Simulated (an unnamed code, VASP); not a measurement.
## KBr in VASP and in the unnamed code

```xyz
4
Lattice="4.6487 0.0000 0.0000 -2.3244 4.0259 0.0000 0.0000 0.0000 8.1774" Properties=species:S:1:pos:R:3 pbc="T T T"
K     0.0000    0.0000    0.0000
K     0.0000    0.0000    4.0887
Br    0.0000    2.6839    2.0443
Br    2.3244    1.3420    6.1330
```

Alike in both runs: task single point; functional r2SCAN; k mesh 6 × 6 × 4; no spin polarisation.

```csv
,VASP,unnamed code
version,VASP 6.6.1,unnamed code
potentials or method,"VASP PAW PBE potentials, release 64 (K_sv, Br)","plane waves, PAW"
plane-wave cutoff (eV),520,500
occupations,"gaussian, width 0.01 eV",fixed
valence electrons in the cell,32,32
```

```tsv
	VASP	unnamed code	unnamed code less VASP
gap on the k mesh at the Fermi level (eV)	4.84	4.84	-0.002
pressure (GPa)	-0.8	-0.8	+0.01
traceless stress, the component that is largest in VASP (GPa)	-0.08	-0.08	-0.002
```

VASP's potentials were made for PBE, not for r2SCAN.

How long it took:

|  | VASP | unnamed code |
| --- | --- | --- |
| wall time | not given | 4.6 s |
| run on | 1 core | 2 threads |
| processor | Intel Xeon 6975P-C (Granite Rapids) | Arm Neoverse V1 |
| launch command | `mpirun -np 1 vasp_std > vasp.out` | `dft run input.yaml --threads 2 --pin off --max-ram 2764MiB --backend cpu --events-out ev --progress --plain --runs-dir out` |

Each run was timed once on a shared host, so it is rough. A time includes anything else that the run computed. The unnamed code was a development build.
